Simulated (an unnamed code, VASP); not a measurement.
# BAs: VASP beside the unnamed code

The input INCAR:

```
PREC = Accurate ; ENCUT = 520
EDIFF = 1E-7 ; ISMEAR = 0
SIGMA = 0.05 ; LREAL = F
LASPH = T ; NELM = 150
ALGO = Normal ; ISIF = 2
LWAVE = F ; LCHARG = F
LNONCOLLINEAR = T ; MAGMOM = 0 0 0 0 0 0
LORBIT = 11 ; LSORBIT = T
GGA_COMPAT = F ; LORBMOM = T
GGA = PE ; NBANDS = 20
```

The input KPOINTS:

```
regular mesh
0
Gamma
  14 14 14
```

Contents of POSCAR:

```
BAs
1.0
    0.0000000000      2.3885000000      2.3885000000
    2.3885000000      0.0000000000      2.3885000000
    2.3885000000      2.3885000000      0.0000000000
B As
1 1
Direct
    0.0000000000      0.0000000000      0.0000000000
    0.7500000000      0.7500000000      0.7500000000
```

Input for the unnamed code:

```yaml
crystal:
  lattice:
    - [0.0, 2.3885, 2.3885]
    - [2.3885, 0.0, 2.3885]
    - [2.3885, 2.3885, 0.0]
  atoms:
    - { symbol: B, position: [0.0, 0.0, 0.0] }
    - { symbol: As, position: [0.75, 0.75, 0.75] }
basis:
  ecutwfc: 420
kpoints:
  mp_grid: { grid: [14, 14, 14] }
hamiltonian:
  xc: pbe
scf:
  occupations: { method: gaussian, width: 0.05 }
output:
  forces: true
  eigenvalues: true
  eigenstates:
    nscf_kmesh: { grid: [28, 28, 28] }
    top_band: c12
    de_dk: true
    localisation: true
  stress: true
checkpoint:
  write: ck
  compress: false
  write_wavefunctions: false
  write_every: 100000
magnetization:
  noncollinear: true
  spin_orbit: true
```

Alike in both runs: task single point; functional PBE; k mesh 14 × 14 × 14; occupations gaussian, width 0.05 eV; non-collinear spin, spin-orbit coupling.

|  | VASP | unnamed code |
| --- | --- | --- |
| version | VASP 6.6.1 | unnamed code |
| potentials or method | VASP PAW PBE potentials, release 64 (B, As) | plane waves, PAW |
| plane-wave cutoff (eV) | 520 | 420 |
| valence electrons in the cell | 8 | 18 |

|  | VASP | unnamed code | unnamed code less VASP |
| --- | --- | --- | --- |
| pressure (GPa) | 3.4 | 2.8 | -0.67 |

With one functional, cell and mesh, what is left measures potentials, basis and numerics. VASP's potentials hold 8 valence electrons a cell and the unnamed code's 18, so a difference there can come from the potentials and not from the codes.

How long it took:

- unnamed code: 44 s of wall time on 1 thread of an Intel Xeon 6975P-C (Granite Rapids), started by `dft run input.yaml --threads 1 --pin off --max-ram 3072MiB --backend cpu --events-out ev --progress --plain --runs-dir out`.

Each run was timed once on a host shared with other jobs, which can slow it. A time includes anything else that the run computed. The unnamed code was a development build.
